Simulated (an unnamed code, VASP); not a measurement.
## HgTe in VASP and in the unnamed code

```xyz
6
Lattice="4.6424 0.0060 -0.0008 -2.3160 3.9719 -0.0129 -0.0018 -0.0343 10.3484" Properties=species:S:1:pos:R:3 pbc="T T T"
Hg    0.7063    1.1160   -0.0579
Hg   -1.6264    2.7113    6.7514
Hg    3.4254   -0.0951    3.5012
Te    1.1585    1.8751    4.9400
Te   -1.2089    2.0527    1.8111
Te    2.3560   -0.0947    8.6644
```

Change from the starting cell: all atoms moved at random (sigma 0.1 Å), cell strained at random (1 %).

Alike in both runs: task single point; functional PBE; k mesh 6 × 6 × 4; occupations gaussian, width 0.02 eV; no spin polarisation.

```csv
,VASP,unnamed code
version,VASP 6.6.1,unnamed code
potentials or method,"VASP PAW PBE potentials, release 64 (Hg, Te), cutoff 520 eV","scalar-relativistic, plane waves, PAW"
valence electrons in the cell,54,108
```

```tsv
	VASP	unnamed code	unnamed code less VASP
gap on the k mesh at the Fermi level (eV)	0.38	0.39	+0.010
least direct gap on the mesh (eV)	0.98	1.00	+0.015
pressure (GPa)	3.4	3.3	-0.16
traceless stress, the component that is largest in VASP (GPa)	-2.29	-2.25	+0.042
rms of the force components (eV/Å)	1.019	0.999	-0.0206
```

Atom by atom the forces differ by 0.026 eV/Å (rms over components). The functional is the same, so the differences come from potentials, cutoffs and numerics. VASP's potentials hold 54 valence electrons a cell and the unnamed code's 108, so a difference there can come from the potentials and not from the codes.

Neither program's run includes spin-orbit coupling.

Cost of the runs:

- unnamed code: 243 s of wall time on 1 thread of an AMD EPYC (Zen 3), started by `dft run input.yaml --threads 1 --pin off --max-ram 2560MiB --backend cpu --events-out ev --progress --plain --runs-dir out`.

Each run was timed once on a shared host, so it is rough. A time includes anything else that the run computed. The unnamed code was a development build.
